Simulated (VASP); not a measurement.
# TaGe2 (P6_222) in VASP: single point with LDA

Aim: the single point of TaGe2 with LDA.

Program: VASP 6.6.1. These are calculated values, not measurements. Logs are shortened: lines on timing, memory, paths and dates and some standing lists are left out, and cuts for length are marked.

## Step 1: The cell of the first run

It takes space group P6_222 (No. 180, hexagonal). The conventional cell has a = 4.938 Å, b = 4.938 Å, c = 6.730 Å, α = 90.00°, β = 90.00°, γ = 120.00°. Within 3.5 Å of Ta (site symmetry 222) lie 10 Ge at 2.66 to 2.87 Å and 4 Ta at 3.34 Å. Within 3.5 Å of Ge (site symmetry 2) lie 9 Ge at 2.65 to 3.37 Å and 5 Ta at 2.66 to 2.87 Å.

## Step 2: Single point, LDA

Contents of INCAR:

```
PREC = Accurate
ENCUT = 500
EDIFF = 1E-6
ISMEAR = 0
SIGMA = 0.05
LREAL = False
LASPH = True
NELM = 120
ALGO = Normal
ISIF = 2
LWAVE = False
LCHARG = False
NBANDS = 68
GGA_COMPAT = False
```

Contents of KPOINTS:

```
Automatic mesh
0
Gamma
  9 9 6
```

Contents of POSCAR:

```
TaGe2
1.0
    4.9380000000      0.0000000000      0.0000000000
   -2.4690000000      4.2764334439      0.0000000000
    0.0000000000      0.0000000000      6.7300000000
Ta Ge
3 6
Direct
    0.5000000000      0.0000000000      0.5000000000
    0.5000000000      0.5000000000      0.8333333333
    0.0000000000      0.5000000000      0.1666666667
    0.1640000000      0.3280000000      0.5000000000
    0.8360000000      0.1640000000      0.8333333333
    0.6720000000      0.8360000000      0.1666666667
    0.8360000000      0.6720000000      0.5000000000
    0.1640000000      0.8360000000      0.8333333333
    0.3280000000      0.1640000000      0.1666666667
```

Potentials or basis: VASP PAW LDA potentials, release 64 (Ta_pv, Ge_d).

The run is started by

```
$ cat potpaw_LDA.64/Ta_pv/POTCAR potpaw_LDA.64/Ge_d/POTCAR > POTCAR
$ mpirun -np 1 vasp_std > vasp.out
```

OUTCAR:

```text
PREC = Accurate
   ENCUT = 500
   EDIFF = 1E-6
   ISMEAR = 0
   LREAL = False
   LASPH = True
   NELM = 120
   ISIF = 2

 ion  position               nearest neighbor table
   1  0.500  0.000  0.500-   5 2.66   6 2.66   8 2.66   9 2.66   7 2.84   4 2.84   4 2.84   7 2.84
                             4 2.87   7 2.87   2 3.34   2 3.34   3 3.34   3 3.34
   2  0.500  0.500  0.833-   4 2.66   7 2.66   6 2.66   9 2.66   8 2.84   5 2.84   8 2.84   5 2.84
                             8 2.87   5 2.87   1 3.34   1 3.34   3 3.34   3 3.34
   3  0.000  0.500  0.167-   4 2.66   7 2.66   5 2.66   8 2.66   6 2.84   9 2.84   9 2.84   6 2.84
                             6 2.87   9 2.87   1 3.34   1 3.34   2 3.34   2 3.34
   4  0.164  0.328  0.500-   5 2.65   9 2.65   2 2.66   3 2.66   7 2.81   1 2.84   1 2.84   1 2.87
                             7 2.87   7 2.87
   5  0.836  0.164  0.833-   4 2.65   6 2.65   1 2.66   3 2.66   8 2.81   2 2.84   2 2.84   2 2.87
                             8 2.87   8 2.87
   6  0.672  0.836  0.167-   7 2.65   5 2.65   1 2.66   2 2.66   9 2.81   3 2.84   3 2.84   3 2.87
                             9 2.87   9 2.87
   7  0.836  0.672  0.500-   6 2.65   8 2.65   2 2.66   3 2.66   4 2.81   1 2.84   1 2.84   1 2.87
                             4 2.87   4 2.87
   8  0.164  0.836  0.833-   7 2.65   9 2.65   1 2.66   3 2.66   5 2.81   2 2.84   2 2.84   2 2.87
                             5 2.87   5 2.87
   9  0.328  0.164  0.167-   4 2.65   8 2.65   1 2.66   2 2.66   6 2.81   3 2.84   3 2.84   3 2.87
                             6 2.87   6 2.87

  LATTYP: Found a hexagonal cell.
 ALAT       =     4.9380000000
 C/A-ratio  =     1.3628999595

  Lattice vectors:

 A1 = (   4.9380000000,   0.0000000000,   0.0000000000)
 A2 = (  -2.4690000000,   4.2764334439,   0.0000000000)
 A3 = (   0.0000000000,   0.0000000000,   6.7300000000)

Analysis of symmetry for initial positions (statically):
=====================================================================
 Subroutine PRICEL returns:
 Original cell was already a primitive cell.

 Routine SETGRP: Setting up the symmetry group for a
 hexagonal supercell.

 Subroutine GETGRP returns: Found 12 space group operations
 (whereof  4 operations were pure point group operations)
 out of a pool of 24 trial point group operations.

The static configuration has the point symmetry D_2 .
 The point group associated with its full space group is D_6 .

Analysis of symmetry for dynamics (positions and initial velocities):
=====================================================================
 Subroutine PRICEL returns:
 Original cell was already a primitive cell.

 Routine SETGRP: Setting up the symmetry group for a
 hexagonal supercell.

[... 131 lines left out ...]
   NUPDOWN=      -1.0000    fix difference up-down
   EMIN   =  10.00;   EMAX   =-10.00  energy-range for DOS
   EFERMI =   0.00;   METHOD = LEGACY
   ISMEAR =     0;   SIGMA  =   0.05  broadening in eV -4-tet -1-fermi 0-gaus
   EFERMI_NEDOS =   21; number of points for ismear=-14 and -15
   IALGO  =     38    algorithm
   IMIX   =      4    mixing-type and parameters
     AMIX     =   0.40;   BMIX     =  1.00
     AMIX_MAG =   1.60;   BMIX_MAG =  1.00
  volume/ion in A,a.u.               =      15.79       106.56
  Fermi-wavevector in a.u.,A,eV,Ry     =   1.534337  2.899477 32.030710  2.354191
  Thomas-Fermi vector in A             =   2.641279
   LORBIT       =      0    0 simple, 1 ext, 2 COOP (PROOUT), +10 PAW based schemes
   GGA     = CA    functional components
   LHFCALC =     F    Hartree Fock is set to
   AEXX    =    0.0000 exact exchange contribution
   IVDW    =     0    specifies the selected vdW correction
   LEPSILON=     F    determine dielectric tensor
   LRPA    =     F    only Hartree local field effects (RPA)
 non-spin polarized calculation
 Gauss-broadening in eV      SIGMA  =   0.05
  energy-cutoff  :      500.00
  volume of cell :      142.12
 maximum number of plane-waves:      3630
 NGX is ok and might be reduce to    36
   NGX = 17   NGY = 17   NGZ = 25

 number of electron     116.9999998 magnetization

 Free energy of the ion-electron system (eV)
  ---------------------------------------------------
  ext. energy  EPLUGINS =         0.00000000
  ---------------------------------------------------
  free energy    TOTEN  =       -72.49278960 eV

  energy without entropy =      -72.48661223  energy(sigma->0) =      -72.48970091

 E-fermi :   8.1794     XC(G=0): -12.8587

 val. band max:        8.1559928809   @ k =   0.3333   0.0000   0.3333
 cond. band min:       8.1807278192   @ k =   0.3333   0.1111   0.1667
 fundamental gap:      0.0247349382
 Fermi energy:         8.1794460942

 k-point     1 :       0.0000    0.0000    0.0000
  band No.  band energies     occupation
      1     -26.4265      2.00000
      2     -26.4265      2.00000
      3     -26.4043      2.00000
      4     -26.3585      2.00000
      5     -26.3585      2.00000
      6     -26.3040      2.00000
[... 1693 lines left out ...]
     67      11.2524      0.00000
     68      11.5141      0.00000

 [... further k-points ...]

------------------------ aborting loop because EDIFF is reached ----------------------------------------

  FORCE on cell =-STRESS in cart. coord.  units (eV):
  Direction    XX          YY          ZZ          XY          YZ          ZX
  --------------------------------------------------------------------------------------
  -------------------------------------------------------------------------------------
  Total       -2.5267461     -2.5267461     -2.9775652      0.0000000      0.0000000      0.0000000
  in kB      -28.4855313    -28.4855313    -33.5678865      0.0000000      0.0000000      0.0000000
  external PRESSURE =     -30.1796497 kB  Pullay stress =       0.0000000 kB

 VOLUME and BASIS-vectors are now :
 -----------------------------------------------------------------------------
  energy-cutoff  :      500.00
  volume of cell :      142.12
      direct lattice vectors                 reciprocal lattice vectors
     4.938000000  0.000000000  0.000000000     0.202511138  0.116919860  0.000000000
    -2.469000000  4.276433444  0.000000000     0.000000000  0.233839720  0.000000000
     0.000000000  0.000000000  6.730000000     0.000000000  0.000000000  0.148588410

 POSITION                                       TOTAL-FORCE (eV/Angst)
 -----------------------------------------------------------------------------------
      2.46900      0.00000      3.36500        -0.000000      0.000000     -0.000000
      1.23450      2.13822      5.60833        -0.000000      0.000000      0.000000
     -1.23450      2.13822      1.12167        -0.000000      0.000000     -0.000000
      0.00000      1.40267      3.36500        -0.000000      0.024258     -0.000000
      3.72325      0.70134      5.60833        -0.021008      0.012129      0.000000
      1.25425      3.57510      1.12167        -0.021008     -0.012129      0.000000
      2.46900      2.87376      3.36500        -0.000000     -0.024258     -0.000000
     -1.25425      3.57510      5.60833         0.021008     -0.012129      0.000000
      1.21475      0.70134      1.12167         0.021008      0.012129      0.000000
 -----------------------------------------------------------------------------------
    total drift:                               -0.000000      0.000000      0.000001

  FREE ENERGIE OF THE ION-ELECTRON SYSTEM (eV)
  ---------------------------------------------------
  free  energy   TOTEN  =       -72.4927895983 eV

  energy  without entropy=      -72.4866122303  energy(sigma->0) =      -72.48970091
```

stdout:

```text
POSCAR found type information on POSCAR TaGe
 POSCAR found :  2 types and       9 ions
 scaLAPACK will be used
 LDA part: xc-table for (Slater(with rela. corr.)+CA(PZ))
 , standard interpolation
 POSCAR, INCAR and KPOINTS ok, starting setup
 FFT: planning ... GRIDC
 FFT: planning ... GRID_SOFT
 FFT: planning ... GRID
 WAVECAR not read
 entering main loop
```

Run time: 6.5 min. Hardware: 1 thread of Oxide Virtual Turin-like, shared host; peak memory 0.38 GiB.

What came out:

```
Free energy            : -72.4928 eV
Pressure               : -3.0 GPa
Largest force          : 0.024 eV/Å
Band gap on the k mesh : zero (an odd number of electrons rules out a gap without spin polarisation)
```

Forces on the atoms (eV/Å):
```
Ta   0.000  0.000  0.000
Ta   0.000  0.000  0.000
Ta   0.000  0.000  0.000
Ge   0.000  0.024  0.000
Ge  -0.021  0.012  0.000
Ge  -0.021 -0.012  0.000
Ge   0.000 -0.024  0.000
Ge   0.021 -0.012  0.000
Ge   0.021  0.012  0.000
```

Caveat: the cell stands under tension; spin-orbit coupling is left out, which moves the levels of the heavy elements; an odd number of electrons without spin polarisation forces a metal; a magnetic or distorted state may lie lower.

The gap in the log of VASP goes by the Fermi energy; the results here count the filled bands.